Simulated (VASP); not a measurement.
Wanted: the native input for a VASP 6.6.1 run.

```yaml
Task: single point
Functional: PBE
Dispersion: D3(BJ)
Potentials_or_basis: VASP PAW PBE potentials, release 64 (Zr_sv, S)
Cutoff: 500 eV
k_mesh: 12 × 12 × 4
Occupations: gaussian, width 0.01 eV
Spin: no spin polarisation
Dipole_correction: no
Further_INCAR_settings: ALGO = Normal; EDIFF = 1e-06; NBANDS = 33
```

The structure of ZrS2 lies in POSCAR:

```
ZrS2
1.0
    3.6395303030      0.0000000000      0.0000000000
   -1.8197651515      3.1519257003      0.0000000000
    0.0000000000      0.0000000000     11.5887281198
Zr S
2 4
Direct
    0.6666666667      0.3333333333      0.1212516328
    0.3333333333      0.6666666667      0.6212516328
    0.0000000000      0.0000000000      0.2471029436
    0.3333333333      0.6666666667     -0.0044012965
    0.6666666667      0.3333333333      0.4955987035
    0.0000000000      0.0000000000      0.7471029436
```

These files were run (other wordings do the same):

INCAR

```
SYSTEM = ZrS2
PREC = Accurate ; ENCUT = 500
EDIFF = 1E-6 ; ISMEAR = 0
SIGMA = 0.01 ; LREAL = .False.
LASPH = .True. ; NELM = 120
ALGO = Normal ; ISIF = 2
LWAVE = .False. ; LCHARG = .False.
GGA = PE ; IVDW = 12
NBANDS = 33 ; GGA_COMPAT = .False.
```

KPOINTS

```
regular mesh
0
Gamma
  12 12 4
  0 0 0
```

Potentials or basis: VASP PAW PBE potentials, release 64 (Zr_sv, S).

The run is started by

```console
$ cat potpaw_PBE.64/Zr_sv/POTCAR potpaw_PBE.64/S/POTCAR > POTCAR
$ mpirun -np 1 vasp_std > vasp.out
```

Results of the run:

```yaml
Pressure: 0.0 GPa
Largest_force: 0.007 eV/Å
Band_gap_on_the_k_mesh: 0.81 eV (least direct gap 1.45 eV)
Dispersion_energy_per_atom: -0.357 eV
```

Wall time 5.1 min on 1 thread of Oxide Virtual Turin-like Processor, on a shared host, peak memory 0.33 GiB.
